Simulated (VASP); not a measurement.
Write the native input for VASP 6.6.1 that does the following.

| Item | Value |
| --- | --- |
| Task | molecular dynamics |
| Functional | LDA |
| Potentials or basis | VASP PAW LDA potentials, release 64 (Bi_d, P, O) |
| Cutoff | 520 eV |
| k mesh | 2 × 2 × 2 |
| Occupations | fermi-dirac, width 0.3 eV |
| Spin | no spin polarisation |
| Dipole correction | no |
| Further INCAR settings | ALGO = Normal; EDIFF = 1e-05; ISYM = 0; IBRION = 0; POTIM = 0.75; NSW = 40 |

The structure of BiPO4 lies in POSCAR:

```
BiPO4
1.0
    5.0084970000      0.0000000000      0.0000000000
    0.0000000000      7.6303970000      0.0000000000
   -0.4302560000      0.0000000000      5.0226440000
Bi P O
2 2 8
Direct
    0.1311940000      0.7500000000      0.1369330000
    0.8688060000      0.2500000000      0.8630670000
    0.6599580000      0.7500000000      0.6678830000
    0.3400420000      0.2500000000      0.3321170000
    0.8104690000      0.5851270000      0.8253160000
    0.2968700000      0.2500000000      0.6466560000
    0.1895310000      0.0851270000      0.1746840000
    0.1895310000      0.4148730000      0.1746840000
    0.8104690000      0.9148730000      0.8253160000
    0.7031300000      0.7500000000      0.3533440000
    0.3400290000      0.7500000000      0.6928860000
    0.6599710000      0.2500000000      0.3071140000
```

These files were run (other wordings do the same):

INCAR

```
SYSTEM = BiPO4
PREC = Accurate ; ENCUT = 520
EDIFF = 1E-5 ; ISMEAR = -1
SIGMA = 0.3 ; LREAL = .FALSE.
LASPH = .TRUE. ; NELM = 100
ALGO = Normal ; ISIF = 2
LWAVE = .FALSE. ; LCHARG = .FALSE.
IBRION = 0 ; NSW = 40
POTIM = 0.75 ; TEBEG = 3500.0
TEEND = 3500.0 ; ISYM = 0
NELMIN = 4 ; RANDOM_SEED = 909430 0 0
MDALGO = 3 ; LANGEVIN_GAMMA = 20 20 20
```

KPOINTS

```
Automatic mesh
0
G
  2 2 2
  0 0 0
```

Potentials or basis: VASP PAW LDA potentials, release 64 (Bi_d, P, O).

Run with:

```bash
$ cat potpaw_LDA.64/Bi_d/POTCAR potpaw_LDA.64/P/POTCAR potpaw_LDA.64/O/POTCAR > POTCAR
$ mpirun -np 1 vasp_std > vasp.out
```

Wall time 26 min on 1 thread of Intel(R) Xeon(R) Platinum 8259CL CPU @ 2.50GHz (Skylake/Cascade Lake), on a shared host, peak memory 0.35 GiB.
